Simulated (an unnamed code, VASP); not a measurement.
**Two plane-wave programs on GaP**

INCAR

```
SYSTEM = GaP
PREC = Accurate
ENCUT = 500
EDIFF = 1E-6
ISMEAR = 0
SIGMA = 0.1
LREAL = .False.
LASPH = .True.
NELM = 120
ALGO = Normal
ISIF = 2
LWAVE = .False.
LCHARG = .False.
GGA = PE
NBANDS = 16
GGA_COMPAT = .False.
```

KPOINTS

```
Automatic mesh
0
Gamma
  6 6 6
  0 0 0
```

POSCAR

```
GaP
1.0
    0.0000000000      2.7200000000      2.7200000000
    2.7200000000      0.0000000000      2.7200000000
    2.7200000000      2.7200000000      0.0000000000
Ga P
1 1
Direct
    0.0000000000      0.0000000000      0.0000000000
    0.2500000000      0.2500000000      0.2500000000
```

Input for the unnamed code:

```yaml
crystal:
  lattice:
    - [0.0, 2.72, 2.72]
    - [2.72, 0.0, 2.72]
    - [2.72, 2.72, 0.0]
  atoms:
    - { symbol: Ga, position: [0.0, 0.0, 0.0] }
    - { symbol: P, position: [0.25, 0.25, 0.25] }
basis:
  ecutwfc: 420
kpoints:
  mp_grid: { grid: [6, 6, 6] }
hamiltonian:
  xc: pbe
  pseudopotentials: { kind: paw, paw: { folder: soft_1 } }
scf:
  occupations: { method: gaussian, width: 0.1 }
output:
  forces: true
  stress: true
  eigenvalues: true
```

Alike in both runs: task single point; functional PBE; k mesh 6 × 6 × 6; occupations gaussian, width 0.1 eV; no spin polarisation.

```csv
,VASP,unnamed code
version,VASP 6.6.1,unnamed code
potentials or method,"VASP PAW PBE potentials, release 64 (Ga_d, P)","scalar-relativistic, plane waves, PAW"
plane-wave cutoff (eV),500,420
valence electrons in the cell,18,18
```

|  | VASP | unnamed code | unnamed code less VASP |
| --- | --- | --- | --- |
| gap on the k mesh at the Fermi level (eV) | 1.64 | 1.64 | 0.000 |
| least direct gap on the mesh (eV) | 1.87 | 1.88 | +0.003 |
| pressure (GPa) | 3.0 | 3.1 | +0.12 |

Time and hardware:

|  | unnamed code | VASP |
| --- | --- | --- |
| wall time | 0.7 s | not given |
| run on | 4 threads | 1 core |
| processor | AMD EPYC 7R43 (Zen 3) | Intel Xeon 8259CL |
| launch command | `dft run input.yaml --threads 4 --pin off --max-ram 10240MiB --backend cpu --events-out ev --progress --plain --runs-dir out` | `mpirun -np 1 vasp_std > vasp.out` |

Each run was timed once on a host shared with other jobs, which can slow it. A run may also have computed things that aren't shown. The unnamed code was a development build. These times show the scale of the cost.
